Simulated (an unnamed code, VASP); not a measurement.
# PbSe: VASP beside the unnamed code

```
Pb Se
1.0
    -2.19817    3.10895    2.19866
     2.19817   -3.10895    2.19866
     2.19817    3.10895   -2.19866
Pb Se
1 1
Cartesian
  0.0000 3.1090 0.0091
  0.0000 0.0000 4.4023
```

Change from the starting cell: the structure that the rattled cell fell into.

Alike in both runs: functional PBE; k mesh 12 × 12 × 12; occupations gaussian, width 0.02 eV; no spin polarisation.

The unnamed code relaxed the structure, and its values are those at the end. VASP's run is a single point on that final structure, the one shown.

|  | VASP | unnamed code |
| --- | --- | --- |
| version | VASP 6.6.1 | unnamed code |
| potentials or method | VASP PAW PBE potentials, release 64 (Pb_d, Se) | scalar-relativistic, plane waves, PAW |
| plane-wave cutoff (eV) | 520 | 420 |
| valence electrons in the cell | 20 | 30 |

```csv
,VASP,unnamed code,unnamed code less VASP
gap on the k mesh at the Fermi level (eV),0.44,0.43,-0.005
least direct gap on the mesh (eV),0.44,0.43,-0.005
pressure (GPa),0.0,0.0,+0.02
```

VASP's potentials hold 20 valence electrons a cell and the unnamed code's 30, so a difference there can come from the potentials and not from the codes.

Neither program's run includes spin-orbit coupling.

How long it took:

|  | VASP | unnamed code |
| --- | --- | --- |
| wall time | not given | 163 s |
| run on | 1 core | 1 thread |
| processor | AMD EPYC 9R45 (Zen 5) | Arm Neoverse V2 |
| launch command | `mpirun -np 1 vasp_std > vasp.out` | `dft run input.yaml --threads 1 --pin off --max-ram 2560MiB --backend cpu --events-out ev --progress --plain --runs-dir out` |

Each time is that of a single run on a host shared with other jobs, which can slow it. The unnamed code's time covers its whole relaxation, of 6 steps. The unnamed code was a development build.
